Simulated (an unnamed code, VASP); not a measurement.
# SiNi: VASP beside the unnamed code

```
Si Ni
1.0
     3.02662    0.00000    0.00000
     0.00000    3.27350    0.00000
     0.00000    0.00000    4.58032
Si Ni
2 2
Direct
  0.50000 0.50000 0.84230
  0.00000 0.00000 0.15770
  0.50000 0.50000 0.34422
  0.00000 0.00000 0.65578
```

Change from the starting cell: strain -0.0250 x Voigt [0, 0, 1, 0, 0, 0], atoms carried along.

Alike in both runs: task single point; functional PBE; k mesh 16 × 14 × 10; occupations gaussian, width 0.15 eV; no spin polarisation.

|  | VASP | unnamed code |
| --- | --- | --- |
| version | VASP 6.6.1 | unnamed code |
| potentials or method | VASP PAW PBE potentials, release 64 (Si, Ni) | scalar-relativistic, plane waves, PAW |
| plane-wave cutoff (eV) | 600 | 420 |
| valence electrons in the cell | 28 | 44 |

```csv
,VASP,unnamed code,unnamed code less VASP
gap on the k mesh at the Fermi level (eV),none,none,-
pressure (GPa),7.4,7.4,-0.01
"traceless stress, the component that is largest in VASP (GPa)",6.44,6.24,-0.195
rms of the force components (eV/Å),0.076,0.076,-0.0007
```

Atom by atom the forces differ by 0.002 eV/Å (rms over components). A gap of «none» marks a metal or a gap that the smearing closes. VASP's potentials hold 28 valence electrons a cell and the unnamed code's 44, so a difference there can come from the potentials and not from the codes.

Time and hardware:

|  | VASP | unnamed code |
| --- | --- | --- |
| wall time | not given | 7.2 s |
| run on | 1 core | 4 threads |
| processor | virtual AMD Turin | Arm Neoverse V2 |
| launch command | `mpirun -np 1 vasp_std > vasp.out` | `dft run input.yaml --threads 4 --pin off --max-ram 9216MiB --backend cpu --events-out ev --progress --plain --runs-dir out` |

Each time is that of a single run on a shared host, so it is rough. A run may also have computed things that aren't shown. The unnamed code was a development build. These times show the scale of the cost.
